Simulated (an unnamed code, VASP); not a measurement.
## One calculation of SnGe2, two programs

```
Sn Ge
1.0
     5.26187    0.00000    0.00000
    -2.63094    4.55692    0.00000
     0.00000    0.00000    2.82505
Sn Ge
1 2
Direct
  0.00000 0.00000 0.50000
  0.33333 0.66667 0.50000
  0.66667 0.33333 0.50000
```

Alike in both runs: functional PBE; k mesh 5 × 5 × 5; occupations gaussian, width 0.2 eV; no spin polarisation.

The unnamed code relaxed the structure, and its values are those at the end. VASP's run is a single point on that final structure, the one shown.

```csv
,VASP,unnamed code
version,VASP 6.6.1,unnamed code
potentials or method,"VASP PAW PBE potentials, release 64 (Sn_d, Ge_d)","scalar-relativistic, plane waves, PAW"
plane-wave cutoff (eV),500,420
valence electrons in the cell,42,42
```

|  | VASP | unnamed code | unnamed code less VASP |
| --- | --- | --- | --- |
| gap on the k mesh at the Fermi level (eV) | none | none | - |
| pressure (GPa) | 0.2 | 0.4 | +0.14 |

A gap of «none» marks a metal or a gap that the smearing closes.

The k mesh is coarse, so the values compare programs but aren't converged.

Run times:

|  | unnamed code | VASP |
| --- | --- | --- |
| wall time | 65 s | not given |
| run on | 1 thread | 1 core |
| processor | Intel Xeon at 2.5 GHz (Skylake/Cascade Lake) | Intel Xeon 8259CL |
| launch command | `dft run input.yaml --threads 1 --pin off --max-ram 2560MiB --backend cpu --events-out ev --progress --plain --runs-dir out` | `mpirun -np 1 vasp_std > vasp.out` |

Each time is that of a single run on a host shared with other jobs, which can slow it. The unnamed code's time covers its whole relaxation, of 14 steps. The unnamed code was a development build.
